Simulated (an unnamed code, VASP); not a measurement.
**One calculation of Y, two programs**

```xyz
2
Lattice="0.0000 2.9919 2.9919 2.9919 0.0000 2.9919 2.9919 2.9919 0.0000" Properties=species:S:1:pos:R:3 pbc="T T T"
Y    -0.7480   -0.7480   -0.7480
Y     0.7480    0.7480    0.7480
```

Change from the starting cell: volume scaled by 0.6, LAPW.

Alike in both runs: task single point; functional PBE; k mesh 11 × 11 × 11; occupations fermi-dirac, width 0.1 eV; no spin polarisation.

|  | VASP | unnamed code |
| --- | --- | --- |
| version | VASP 6.6.1 | unnamed code |
| potentials or method | VASP PAW PBE potentials, release 64 (Y_sv), cutoff 520 eV | all-electron LAPW, scalar-relativistic |

```csv
,VASP,unnamed code,unnamed code less VASP
pressure (GPa),10.2,10.1,-0.10
```

The unnamed code ran all-electron here, and VASP with PAW potentials.

Cost of the runs:

- unnamed code: 23 s of wall time on 1 thread of an Arm Neoverse V1, started by `dft run input.yaml --threads 1 --pin off --max-ram 2048MiB --backend cpu --events-out ev --progress --plain --runs-dir out`.

Each run was timed once on a host shared with other jobs, which can slow it. A time includes anything else that the run computed. The unnamed code was a development build. These times show the scale of the cost.
